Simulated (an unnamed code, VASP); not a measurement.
Te2Mo in VASP and in the unnamed code

```
Te Mo
1.0
     0.00000    3.33843    3.33843
     3.33843    0.00000    3.33843
     3.33843    3.33843    0.00000
Te Mo
2 1
Cartesian
  1.6692 1.6692 1.6692
  5.0076 5.0076 5.0076
  0.0000 0.0000 0.0000
```

Change from the starting cell: species swapped into the BaCl2 type (Fm-3m, No. 225).

Alike in both runs: functional PBE; k mesh 4 × 4 × 4; occupations gaussian, width 0.1 eV; no spin polarisation.

The unnamed code relaxed the structure, and its values are those at the end. VASP's run is a single point on that final structure, the one shown.

```csv
,VASP,unnamed code
version,VASP 6.6.1,unnamed code
potentials or method,"VASP PAW PBE potentials, release 64 (Te, Mo_sv), cutoff 500 eV","scalar-relativistic, plane waves, PAW"
valence electrons in the cell,26,46
```

|  | VASP | unnamed code | unnamed code less VASP |
| --- | --- | --- | --- |
| gap on the k mesh at the Fermi level (eV) | none | none | - |
| pressure (GPa) | -0.1 | -0.1 | +0.02 |

A gap of «none» marks a metal or a gap that the smearing closes. With one functional, cell and mesh, what is left measures potentials, basis and numerics. VASP's potentials hold 26 valence electrons a cell and the unnamed code's 46, so a difference there can come from the potentials and not from the codes.

The k mesh is coarse, so the values compare programs but aren't converged. Neither program's run includes spin-orbit coupling.

Time and hardware:

|  | VASP | unnamed code |
| --- | --- | --- |
| wall time | not given | 17 s |
| run on | 1 core | 1 thread |
| processor | Intel Xeon Platinum 8488C (Sapphire Rapids) | AMD EPYC (Zen 3) |
| launch command | `mpirun -np 1 vasp_std > vasp.out` | `dft run input.yaml --threads 1 --pin off --max-ram 2560MiB --backend cpu --events-out ev --progress --plain --runs-dir out` |

Each run was timed once on a shared host, so it is rough. The unnamed code's time covers its whole relaxation, of 5 steps. The unnamed code was a development build. These times show the scale of the cost.
